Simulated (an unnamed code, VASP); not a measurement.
**One calculation of KF, two programs**

POSCAR

```
KF
1.0
    0.0000000000      2.9034055542      2.9034055542
    2.9034055542      0.0000000000      2.9034055542
    2.9034055542      2.9034055542      0.0000000000
K F
1 1
Direct
    0.0000000000      0.0000000000      0.0000000000
    0.2500000000      0.2500000000      0.2500000000
```

The input INCAR.step1:

```
SYSTEM = KF
ALGO = Normal
EDIFF = 1E-5
ENCUT = 520
GGA = PE
ISIF = 2
ISMEAR = 0
LASPH = .True.
LCHARG = .False.
LREAL = .False.
LWAVE = .True.
NBANDS = 15
NELM = 80
PREC = Accurate
SIGMA = 0.01
```

The input INCAR.step2:

```
SYSTEM = KF
ALGO = Normal
EDIFF = 1E-6
ENCUT = 520
GGA = PE
HFSCREEN = 0.2079
ISIF = 2
ISMEAR = 0
ISTART = 1
LASPH = .True.
LCHARG = .False.
LHFCALC = .True.
LREAL = .False.
LWAVE = .False.
NBANDS = 15
NELM = 80
PREC = Accurate
PRECFOCK = Normal
SIGMA = 0.01
```

KPOINTS

```
k-points
0
Gamma
  6 6 6
  0 0 0
```

Input for the unnamed code:

```yaml
crystal:
  lattice:
    - [0.0, 2.9034055542, 2.9034055542]
    - [2.9034055542, 0.0, 2.9034055542]
    - [2.9034055542, 2.9034055542, 0.0]
  atoms:
    - { symbol: K, position: [0.0, 0.0, 0.0] }
    - { symbol: F, position: [0.25, 0.25, 0.25] }
kpoints:
  mp_grid: { grid: [6, 6, 6] }
  band_path:
    path:
      - [0.0, 0.0, 0.0]
      - [-0.5, -0.5, 0.0]
      - [-0.375, -0.375, 0.25]
      - [-0.375, 0.0, 0.375]
      - [0.0, 0.0, 0.5]
      - [-0.5, -0.25, 0.25]
    npoints: 1
hamiltonian:
  xc: hse06
scf:
  occupations: { method: fixed }
  n_extra_bands: 4
output:
  forces: true
  stress: true
  eigenvalues: true
```

Change from the starting cell: hydrostatic strain -1.1%.

Alike in both runs: task single point; functional HSE06; k mesh 6 × 6 × 6; no spin polarisation.

|  | VASP | unnamed code |
| --- | --- | --- |
| version | VASP 6.6.1 | unnamed code |
| potentials or method | VASP PAW PBE potentials, release 64 (K_sv, F) | plane waves, PAW |
| plane-wave cutoff (eV) | 520 | 420 |
| occupations | gaussian, width 0.01 eV | fixed |
| valence electrons in the cell | 16 | 16 |

```tsv
	VASP	unnamed code	unnamed code less VASP
gap on the k mesh at the Fermi level (eV)	7.12	7.14	+0.014
pressure (GPa)	1.4	1.3	-0.12
```

The unnamed code's warnings: stress exchange threshold loose, stress scf threshold loose.
